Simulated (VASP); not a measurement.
# Tm (P4/mmm) in VASP: notebook

Runs on Tm. Level: PBE. Tasks: electric field gradients.

Program: VASP 6.6.1. These are calculated values, not measurements. Logs are shortened: lines on timing, memory, paths and dates and some standing lists are left out, and cuts for length are marked.

**1. The cell of the first run**

The structure is tetragonal, space group P4/mmm (No. 123). The conventional cell has a = 3.369 Å, b = 3.369 Å, c = 3.335 Å, α = 90.00°, β = 90.00°, γ = 90.00°. Tm (site symmetry 4/mmm) has 6 Tm at 3.34 to 3.37 Å within 4.4 Å.

This isn't the form of Tm at room conditions, which is hcp.

**2. Electric field gradients, PBE, collinear spin, ferromagnetic start (x and y stretched by +1 %, z held)**

Input file INCAR:

```
SYSTEM = Tm
ALGO = Normal ; EDIFF = 1E-8
ENCUT = 520 ; GGA = PE
ISIF = 2 ; ISMEAR = -1
ISPIN = 2 ; LASPH = .True.
LCHARG = .False. ; LEFG = .True.
LMAXMIX = 6 ; LORBIT = 11
LREAL = .False. ; LWAVE = .False.
MAGMOM = 2 ; NBANDS = 22
NELM = 150 ; PREC = Accurate
SIGMA = 0.03
```

Input file KPOINTS:

```
k-points
0
Gamma
  11 11 11
  0 0 0
```

Input file POSCAR:

```
Tm
1.0
    3.3688098926      0.0000000000      0.0000000000
    0.0000000000      3.3688098926      0.0000000000
    0.0000000000      0.0000000000      3.3354553392
Tm
1
Direct
    0.0000000000      0.0000000000      0.0000000000
```

Potentials or basis: VASP PAW PBE potentials, release 64 (Tm).

Command:

```
> cat potpaw_PBE.64/Tm/POTCAR > POTCAR
> mpirun -np 1 vasp_std > vasp.out
```

OUTCAR:

```text
SYSTEM = Tm
   EDIFF = 1E-8
   ENCUT = 520
   GGA = PE
   ISIF = 2
   ISMEAR = -1
   ISPIN = 2
   LASPH = .True.
   LORBIT = 11
   LREAL = .False.
   NELM = 150
   PREC = Accurate

 ion  position               nearest neighbor table
   1  0.000  0.000  0.000-

  LATTYP: Found a simple tetragonal cell.
 ALAT       =     3.3688098926
 C/A-ratio  =     0.9900990099

  Lattice vectors:

 A1 = (   3.3688098926,   0.0000000000,   0.0000000000)
 A2 = (   0.0000000000,   3.3688098926,   0.0000000000)
 A3 = (   0.0000000000,   0.0000000000,   3.3354553392)

Analysis of symmetry for initial positions (statically):
=====================================================================
 Subroutine PRICEL returns:
 Original cell was already a primitive cell.

 Routine SETGRP: Setting up the symmetry group for a
 simple tetragonal supercell.

 Subroutine GETGRP returns: Found 16 space group operations
 (whereof 16 operations were pure point group operations)
 out of a pool of 16 trial point group operations.

The static configuration has the point symmetry D_4h.

Analysis of symmetry for dynamics (positions and initial velocities):
=====================================================================
 Subroutine PRICEL returns:
 Original cell was already a primitive cell.

 Routine SETGRP: Setting up the symmetry group for a
 simple tetragonal supercell.

 Subroutine GETGRP returns: Found 16 space group operations
 (whereof 16 operations were pure point group operations)
 out of a pool of 16 trial point group operations.

The dynamic configuration has the point symmetry D_4h.

Analysis of structural, dynamic, and magnetic symmetry:
=====================================================================
 Subroutine PRICEL returns:
 Original cell was already a primitive cell.

 Routine SETGRP: Setting up the symmetry group for a
 simple tetragonal supercell.

 Subroutine GETGRP returns: Found 16 space group operations
 (whereof 16 operations were pure point group operations)
 out of a pool of 16 trial point group operations.

The overall configuration has the point symmetry D_4h.

 Subroutine INISYM returns: Found 16 space group operations
 (whereof 16 operations are pure point group operations),
[... 143 lines left out ...]

 val. band max:        1.3961481682   @ k =   0.4545   0.4545   0.0000
 cond. band min:       1.3972155043   @ k =   0.4545   0.0000   0.4545
 fundamental gap:      0.0010673361
 Fermi energy:         1.3968468881

 spin component 1

 k-point     1 :       0.0000    0.0000    0.0000
  band No.  band energies     occupation
      1     -49.3179      1.00000
      2     -22.3826      1.00000
      3     -22.3826      1.00000
      4     -22.3654      1.00000
      5      -3.3834      1.00000
      6      -0.7095      1.00000
[... 589 lines left out ...]
     21      14.8391      0.00000
     22      16.6545      0.00000

 [... further k-points ...]

 spin component 2

 k-point     1 :       0.0000    0.0000    0.0000
  band No.  band energies     occupation
      1     -48.7819      1.00000
      2     -22.0019      1.00000
      3     -22.0019      1.00000
      4     -21.9846      1.00000
      5      -3.2965      1.00000
      6       0.8157      1.00000
[... 589 lines left out ...]
     21      14.9288      0.00000
     22      16.7604      0.00000

 [... further k-points ...]

------------------------ aborting loop because EDIFF is reached ----------------------------------------

  FORCE on cell =-STRESS in cart. coord.  units (eV):
  Direction    XX          YY          ZZ          XY          YZ          ZX
  --------------------------------------------------------------------------------------
  -------------------------------------------------------------------------------------
  Total       -0.1419120     -0.1419120     -0.0094035      0.0000000      0.0000000     -0.0000000
  in kB       -6.0065012     -6.0065012     -0.3980061      0.0000000      0.0000000     -0.0000000
  external PRESSURE =      -4.1370028 kB  Pullay stress =       0.0000000 kB

 VOLUME and BASIS-vectors are now :
 -----------------------------------------------------------------------------
  energy-cutoff  :      520.00
  volume of cell :       37.85
      direct lattice vectors                 reciprocal lattice vectors
     3.368809893  0.000000000  0.000000000     0.296840734  0.000000000  0.000000000
     0.000000000  3.368809893  0.000000000     0.000000000  0.296840734  0.000000000
     0.000000000  0.000000000  3.335455339     0.000000000  0.000000000  0.299809141

 POSITION                                       TOTAL-FORCE (eV/Angst)
 -----------------------------------------------------------------------------------
      0.00000      0.00000      0.00000         0.000000      0.000000      0.000000
 -----------------------------------------------------------------------------------
    total drift:                               -0.000000     -0.000000     -0.000000

  FREE ENERGIE OF THE ION-ELECTRON SYSTEM (eV)
  ---------------------------------------------------
  free  energy   TOTEN  =        -3.5488932690 eV

  energy  without entropy=       -3.5331344895  energy(sigma->0) =       -3.54101388

 Electric field gradients (V/A^2)
---------------------------------------------------------------------
 ion       V_xx      V_yy      V_zz      V_xy      V_xz      V_yz
---------------------------------------------------------------------
   1      -4.477    -4.477     8.954     0.000     0.000     0.000
---------------------------------------------------------------------

 Electric field gradients after diagonalization (V/A^2)
 (convention: |V_zz| > |V_xx| > |V_yy|)
----------------------------------------------------------------------
 ion       V_xx      V_yy      V_zz     asymmetry (V_yy - V_xx)/ V_zz
----------------------------------------------------------------------
   1      -4.477    -4.477     8.954       0.000
----------------------------------------------------------------------

           NMR quadrupolar parameters

 Cq : quadrupolar parameter    Cq=e*Q*V_zz/h
 eta: asymmetry parameters     (V_yy - V_xx)/ V_zz
 Q  : nuclear electric quadrupole moment in mb (millibarn)
----------------------------------------------------------------------
 ion       Cq(MHz)       eta       Q (mb)
----------------------------------------------------------------------
   1       0.022       0.000       1.000
----------------------------------------------------------------------

 total charge

# of ion       s       p       d       f       tot
--------------------------------------------------
    1        2.201   5.937   0.316  12.581  21.035

 magnetization (x)

# of ion       s       p       d       f       tot
--------------------------------------------------
    1        0.002  -0.009   0.009   1.202   1.204
```

OSZICAR:

```text
N       E                     dE             d eps       ncg     rms          rms(c)
DAV:   1     0.132033193512E+03    0.13203E+03   -0.75767E+03 15702   0.643E+03
DAV:   2     0.150641267655E+02   -0.11697E+03   -0.11038E+03 15064   0.673E+02
DAV:   3    -0.306102928264E+00   -0.15370E+02   -0.15091E+02 15372   0.108E+02
[... 27 lines left out ...]
DAV:  31    -0.354889242040E+01   -0.35576E-05   -0.21870E-06 17296   0.165E-01    0.361E-02
DAV:  32    -0.354889290217E+01   -0.48177E-06   -0.87474E-07 18282   0.384E-02    0.160E-02
DAV:  33    -0.354889324162E+01   -0.33945E-06   -0.50248E-07 18934   0.293E-02    0.603E-03
DAV:  34    -0.354889324248E+01   -0.85583E-09   -0.12973E-07 17290   0.150E-02    0.338E-03
DAV:  35    -0.354889326725E+01   -0.24774E-07   -0.19916E-08 10444   0.759E-03    0.327E-03
DAV:  36    -0.354889326899E+01   -0.17362E-08   -0.71233E-09  8732   0.434E-03
   1 F= -.35488933E+01 E0= -.35410139E+01  d E =-.157588E-01  mag=     1.2584
```

Run time: 4 min. Hardware: 1 thread of Intel Xeon 6975P-C (Granite Rapids), shared host; peak memory 0.31 GiB.

What came out:

```yaml
Free_energy: -3.5489 eV
Pressure: -0.4 GPa
Net_moment: 1.26 μB per cell
Site_moments: Tm +1.20 μB
Largest_electric_field_gradient_by_atom: Tm +9.0 V/Å²
Valence_electrons_inside_the_program's_atomic_spheres: Tm 21.04
```

Stress tensor (GPa, compression positive):
```
-0.60  0.00  0.00
 0.00 -0.60  0.00
 0.00  0.00 -0.04
```

Electric field gradients, principal values (V/Å²):
```tsv
atom	least	middle	greatest (by size)
1 Tm	-4.477	-4.477	8.954
```

Caveat: the cell differs from its parent crystal (x and y stretched by +1 %, z held); the magnetic or orbital state may not be the lowest; without QUAD_EFG the Cq values of the log hold for a quadrupole moment of 1 mb, not for the nuclei; spin-orbit coupling is left out, which moves the levels of the heavy elements; semilocal functionals describe open f shells poorly, which spoils levels, moments and volumes.

**3. Electric field gradients, PBE, collinear spin, ferromagnetic start (x and y stretched by +1 %, z held)**

Input file INCAR:

```
PREC = Accurate
ENCUT = 520
EDIFF = 1E-8
ISMEAR = -1
SIGMA = 0.03
LREAL = False
LASPH = True
NELM = 150
ALGO = Normal
ISIF = 2
LWAVE = False
LCHARG = False
ISPIN = 2
MAGMOM = 2
LORBIT = 11
LMAXMIX = 6
GGA = PE
LEFG = True
NBANDS = 22
```

Input file KPOINTS:

```
regular mesh
0
Gamma
  11 11 11
```

POSCAR is that of step 2.

Potentials or basis: VASP PAW PBE potentials, release 64 (Tm).

Command:

```
> cat potpaw_PBE.64/Tm/POTCAR > POTCAR
> mpirun -np 1 vasp_std > vasp.out
```

OUTCAR:

```text
PREC = Accurate
   ENCUT = 520
   EDIFF = 1E-8
   ISMEAR = -1
   LREAL = False
   LASPH = True
   NELM = 150
   ISIF = 2
   ISPIN = 2
   LORBIT = 11
   GGA = PE

 ion  position               nearest neighbor table
   1  0.000  0.000  0.000-

  LATTYP: Found a simple tetragonal cell.
 ALAT       =     3.3688098926
 C/A-ratio  =     0.9900990099

  Lattice vectors:

 A1 = (   3.3688098926,   0.0000000000,   0.0000000000)
 A2 = (   0.0000000000,   3.3688098926,   0.0000000000)
 A3 = (   0.0000000000,   0.0000000000,   3.3354553392)

Analysis of symmetry for initial positions (statically):
=====================================================================
 Subroutine PRICEL returns:
 Original cell was already a primitive cell.

 Routine SETGRP: Setting up the symmetry group for a
 simple tetragonal supercell.

 Subroutine GETGRP returns: Found 16 space group operations
 (whereof 16 operations were pure point group operations)
 out of a pool of 16 trial point group operations.

The static configuration has the point symmetry D_4h.

Analysis of symmetry for dynamics (positions and initial velocities):
=====================================================================
 Subroutine PRICEL returns:
 Original cell was already a primitive cell.

 Routine SETGRP: Setting up the symmetry group for a
 simple tetragonal supercell.

 Subroutine GETGRP returns: Found 16 space group operations
 (whereof 16 operations were pure point group operations)
 out of a pool of 16 trial point group operations.

[... 777 lines left out ...]
      3     -22.0019      1.00000
      4     -21.9846      1.00000
      5      -3.2965      1.00000
      6       0.8157      1.00000
[... 589 lines left out ...]
     21      14.9288      0.00000
     22      16.7604      0.00000

 [... further k-points ...]

------------------------ aborting loop because EDIFF is reached ----------------------------------------

  FORCE on cell =-STRESS in cart. coord.  units (eV):
  Direction    XX          YY          ZZ          XY          YZ          ZX
  --------------------------------------------------------------------------------------
  -------------------------------------------------------------------------------------
  Total       -0.1419120     -0.1419120     -0.0094035      0.0000000      0.0000000     -0.0000000
  in kB       -6.0065012     -6.0065012     -0.3980061      0.0000000      0.0000000     -0.0000000
  external PRESSURE =      -4.1370028 kB  Pullay stress =       0.0000000 kB

 VOLUME and BASIS-vectors are now :
 -----------------------------------------------------------------------------
  energy-cutoff  :      520.00
  volume of cell :       37.85
      direct lattice vectors                 reciprocal lattice vectors
     3.368809893  0.000000000  0.000000000     0.296840734  0.000000000  0.000000000
     0.000000000  3.368809893  0.000000000     0.000000000  0.296840734  0.000000000
     0.000000000  0.000000000  3.335455339     0.000000000  0.000000000  0.299809141

 POSITION                                       TOTAL-FORCE (eV/Angst)
 -----------------------------------------------------------------------------------
      0.00000      0.00000      0.00000         0.000000      0.000000      0.000000
 -----------------------------------------------------------------------------------
    total drift:                               -0.000000     -0.000000     -0.000000

  FREE ENERGIE OF THE ION-ELECTRON SYSTEM (eV)
  ---------------------------------------------------
  free  energy   TOTEN  =        -3.5488932690 eV

  energy  without entropy=       -3.5331344895  energy(sigma->0) =       -3.54101388

 Electric field gradients (V/A^2)
---------------------------------------------------------------------
 ion       V_xx      V_yy      V_zz      V_xy      V_xz      V_yz
---------------------------------------------------------------------
   1      -4.477    -4.477     8.954     0.000     0.000     0.000
---------------------------------------------------------------------

 Electric field gradients after diagonalization (V/A^2)
 (convention: |V_zz| > |V_xx| > |V_yy|)
----------------------------------------------------------------------
 ion       V_xx      V_yy      V_zz     asymmetry (V_yy - V_xx)/ V_zz
----------------------------------------------------------------------
   1      -4.477    -4.477     8.954       0.000
----------------------------------------------------------------------

           NMR quadrupolar parameters

 Cq : quadrupolar parameter    Cq=e*Q*V_zz/h
 eta: asymmetry parameters     (V_yy - V_xx)/ V_zz
 Q  : nuclear electric quadrupole moment in mb (millibarn)
----------------------------------------------------------------------
 ion       Cq(MHz)       eta       Q (mb)
----------------------------------------------------------------------
   1       0.022       0.000       1.000
----------------------------------------------------------------------

 total charge

# of ion       s       p       d       f       tot
--------------------------------------------------
    1        2.201   5.937   0.316  12.581  21.035

 magnetization (x)

# of ion       s       p       d       f       tot
--------------------------------------------------
    1        0.002  -0.009   0.009   1.202   1.204
```

OSZICAR:

```text
N       E                     dE             d eps       ncg     rms          rms(c)
DAV:   1     0.132033193512E+03    0.13203E+03   -0.75767E+03 15702   0.643E+03
DAV:   2     0.150641267655E+02   -0.11697E+03   -0.11038E+03 15064   0.673E+02
DAV:   3    -0.306102928264E+00   -0.15370E+02   -0.15091E+02 15372   0.108E+02
[... 27 lines left out ...]
DAV:  31    -0.354889242040E+01   -0.35576E-05   -0.21870E-06 17296   0.165E-01    0.361E-02
DAV:  32    -0.354889290217E+01   -0.48177E-06   -0.87474E-07 18282   0.384E-02    0.160E-02
DAV:  33    -0.354889324162E+01   -0.33945E-06   -0.50248E-07 18934   0.293E-02    0.603E-03
DAV:  34    -0.354889324248E+01   -0.85583E-09   -0.12973E-07 17290   0.150E-02    0.338E-03
DAV:  35    -0.354889326725E+01   -0.24774E-07   -0.19916E-08 10444   0.759E-03    0.327E-03
DAV:  36    -0.354889326899E+01   -0.17362E-08   -0.71233E-09  8732   0.434E-03
   1 F= -.35488933E+01 E0= -.35410139E+01  d E =-.157588E-01  mag=     1.2584
```

stdout:

```text
POSCAR found type information on POSCAR Tm
 POSCAR found :  1 types and       1 ions
 scaLAPACK will be used
 LDA part: xc-table for (Slater+PW92), standard interpolation
 POSCAR, INCAR and KPOINTS ok, starting setup
 FFT: planning ... GRIDC
 FFT: planning ... GRID_SOFT
 FFT: planning ... GRID
 WAVECAR not read
 entering main loop
ion   1
```

Wall time 4.1 min (1 thread of Intel Xeon 6975P-C (Granite Rapids), shared host); peak memory 0.31 GiB.

Results:

| Quantity | Value |
| --- | --- |
| Free energy | -3.5489 eV |
| Pressure | -0.4 GPa |
| Net moment | 1.26 μB per cell |
| Site moments | Tm +1.20 μB |
| Largest electric field gradient by atom | Tm +9.0 V/Å² |
| Valence electrons inside the program's atomic spheres | Tm 21.04 |

Stress tensor (GPa, compression positive):
```
-0.60  0.00  0.00
 0.00 -0.60  0.00
 0.00  0.00 -0.04
```

Electric field gradients, principal values (V/Å²):
```
atom   least  middle  greatest (by size)
1 Tm  -4.477  -4.477               8.954
```

Caveat: the cell differs from its parent crystal (x and y stretched by +1 %, z held); the magnetic or orbital state may not be the lowest; without QUAD_EFG the Cq values of the log hold for a quadrupole moment of 1 mb, not for the nuclei; spin-orbit coupling is left out, which moves the levels of the heavy elements; semilocal functionals describe open f shells poorly, which spoils levels, moments and volumes.
